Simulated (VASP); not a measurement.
Sb, 2 atoms in the cell. The cell holds a slab with vacuum, 2 atoms: a = 4.044 Å, b = 4.090 Å, c = 26.855 Å, α = 90.00°, β = 90.00°, γ = 119.63°.  This cell differs from its parent crystal: uniaxial x strain -1.5%.

```yaml
Program: VASP 6.6.1
Task: single point
Functional: HSE06
Potentials_or_basis: VASP PAW PBE potentials, release 64 (Sb)
Cutoff: 520 eV
k_mesh: 6 × 6 × 1
Occupations: gaussian, width 0.01 eV
Spin: no spin polarisation
Dipole_correction: yes
Grid_for_exact_exchange_PRECFOCK: Normal
Further_INCAR_settings: ALGO = Normal; EDIFF = 1e-07; NBANDS = 12
Share_of_exact_exchange: 0.25
Screening_parameter: 0.2079 1/Å
```

Potentials or basis: VASP PAW PBE potentials, release 64 (Sb).

Command:

```console
$ cat potpaw_PBE.64/Sb/POTCAR > POTCAR
$ cp INCAR.step1 INCAR
$ mpirun -np 1 vasp_std > vasp.out
$ cp INCAR.step2 INCAR
$ mpirun -np 1 vasp_std > vasp.out
```

Hardware: 1 thread of Intel Xeon 8259CL, on a shared host.

Task: Estimate the wall time of this run.

Result: It took 56 min on 1 thread of Intel Xeon 8259CL (shared host), peak memory 0.6 GiB. Counts: k points 13.
